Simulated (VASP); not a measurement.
Wanted: the native input for a VASP 6.6.1 run.

```
Task                   : single point
Functional             : PBE
Dispersion             : D4
Potentials or basis    : VASP PAW PBE potentials, release 64 (Sn_d, O_h)
Cutoff                 : 1340 eV
k mesh                 : 6 × 6 × 6
Occupations            : fermi-dirac, width 0.02 eV
Spin                   : no spin polarisation
Dipole correction      : no
Further INCAR settings : ALGO = Normal; EDIFF = 1e-06; NBANDS = 28
```

The structure of SnO lies in POSCAR:

```
SnO
1.0
    3.8320215358      0.0000000000      0.0000000000
    0.0000000000      3.8320215358      0.0000000000
    0.0000000000      0.0000000000      4.7415670460
Sn O
2 2
Direct
    0.5000000000      0.0000000000      0.2447167776
    0.0000000000      0.5000000000      0.7552832224
    0.0000000000      0.0000000000      0.0000000000
    0.5000000000      0.5000000000      0.0000000000
```

The input as run:

INCAR

```
SYSTEM = SnO
  PREC = Accurate
  ENCUT = 1340
  EDIFF = 1E-6
  ISMEAR = -1
  SIGMA = 0.02
  LREAL = .False.
  LASPH = .True.
  NELM = 120
  ALGO = Normal
  ISIF = 2
  LWAVE = .False.
  LCHARG = .False.
  GGA = PE
  IVDW = 13
  NBANDS = 28
  GGA_COMPAT = .False.
```

KPOINTS

```
Automatic mesh
0
Gamma
  6 6 6
  0 0 0
```

Potentials or basis: VASP PAW PBE potentials, release 64 (Sn_d, O_h).

Run with:

```console
$ cat potpaw_PBE.64/Sn_d/POTCAR potpaw_PBE.64/O_h/POTCAR > POTCAR
$ mpirun -np 1 vasp_std > vasp.out
```

It gave:

The pressure is 0.1 GPa, the largest force is 0.071 eV/Å and the band gap on the k mesh is zero (bands 20 and 21 overlap by 0.04 eV). The dispersion energy per atom is -0.275 eV.

Caveat: semilocal functionals underestimate gaps, and a narrow one can read as zero; spin-orbit coupling is left out, which moves the levels of the heavy elements.

Run time: 4.4 min on 1 thread of Intel(R) Xeon(R) Platinum 8259CL CPU @ 2.50GHz (Skylake/Cascade Lake), on a shared host, peak memory 0.52 GiB.
